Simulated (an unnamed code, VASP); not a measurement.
PdSO in VASP and in the unnamed code

```
Pd O S
1.0
     3.28952    0.00000    0.00000
    -1.64476    2.84881    0.00000
     0.00000    0.00000   29.16413
Pd O S
1 1 1
Direct
  0.00000 0.00000 0.31204
  0.33333 0.66667 0.34501
  0.66667 0.33333 0.26874
```

Alike in both runs: task single point; functional HSE06; k mesh 6 × 6 × 1; no spin polarisation.

```csv
,VASP,unnamed code
version,VASP 6.6.1,unnamed code
potentials or method,"VASP PAW PBE potentials, release 64 (Pd, O, S)","plane waves, PAW"
plane-wave cutoff (eV),520,420
occupations,"gaussian, width 0.01 eV",fixed
valence electrons in the cell,22,30
```

```csv
,VASP,unnamed code,unnamed code less VASP
gap on the k mesh at the Fermi level (eV),1.83,1.86,+0.032
rms of the force components (eV/Å),0.172,0.184,+0.0112
```

Atom by atom the forces differ by 0.020 eV/Å (rms over components). VASP's potentials hold 22 valence electrons a cell and the unnamed code's 30, so a difference there can come from the potentials and not from the codes. The unnamed code's warnings: stress exchange threshold loose, stress scf threshold loose.

Run times:

|  | VASP | unnamed code |
| --- | --- | --- |
| wall time | not given | 117 s |
| run on | 1 core | 4 threads |
| processor | Intel Xeon Platinum 8259CL (Skylake/Cascade Lake) | Arm Neoverse V2 |
| launch command | `mpirun -np 1 vasp_std > vasp.out` | `dft run input.yaml --threads 4 --pin off --max-ram 5529MiB --backend cpu --events-out ev --progress --plain --runs-dir out` |

Each run was timed once on a shared host, so it is rough. A run may also have computed things that aren't shown. The unnamed code was a development build. These times show the scale of the cost.
